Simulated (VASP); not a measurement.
Set up this calculation in VASP 6.6.1, as the native input.

```yaml
Task: single point
Functional: LDA
Potentials_or_basis: VASP PAW LDA potentials, release 64 (Cu)
Cutoff: 600 eV
k_mesh: 20 × 20 × 20
Occupations: gaussian, width 0.1 eV
Spin: no spin polarisation
Dipole_correction: no
Further_INCAR_settings: ALGO = Normal; EDIFF = 1e-06; NBANDS = 12
```

The structure of Cu lies in POSCAR:

```
Cu
1.0
    0.0000000000      1.7589910855      1.7589910855
    1.7589910855      0.0000000000      1.7589910855
    1.7589910855      1.7589910855      0.0000000000
Cu
1
Direct
    0.0000000000      0.0000000000      0.0000000000
```

The input as run:

INCAR

```
  ALGO = Normal
  EDIFF = 1E-6
  ENCUT = 600
  GGA = CA
  GGA_COMPAT = F
  ISIF = 2
  ISMEAR = 0
  LASPH = T
  LCHARG = F
  LREAL = F
  LWAVE = F
  NBANDS = 12
  NELM = 120
  PREC = Accurate
  SIGMA = 0.1
```

KPOINTS

```
k-points
0
Gamma
  20 20 20
```

Potentials or basis: VASP PAW LDA potentials, release 64 (Cu).

Launch:

```console
$ cat potpaw_LDA.64/Cu/POTCAR > POTCAR
$ mpirun -np 1 vasp_std > vasp.out
```

Results of the run:

* Pressure: 1.0 GPa
* Band gap on the k mesh: zero (an odd number of electrons rules out a gap without spin polarisation)

Run time: 22 s on 1 thread of Intel Xeon 8481C (shared host), peak memory 0.15 GiB.
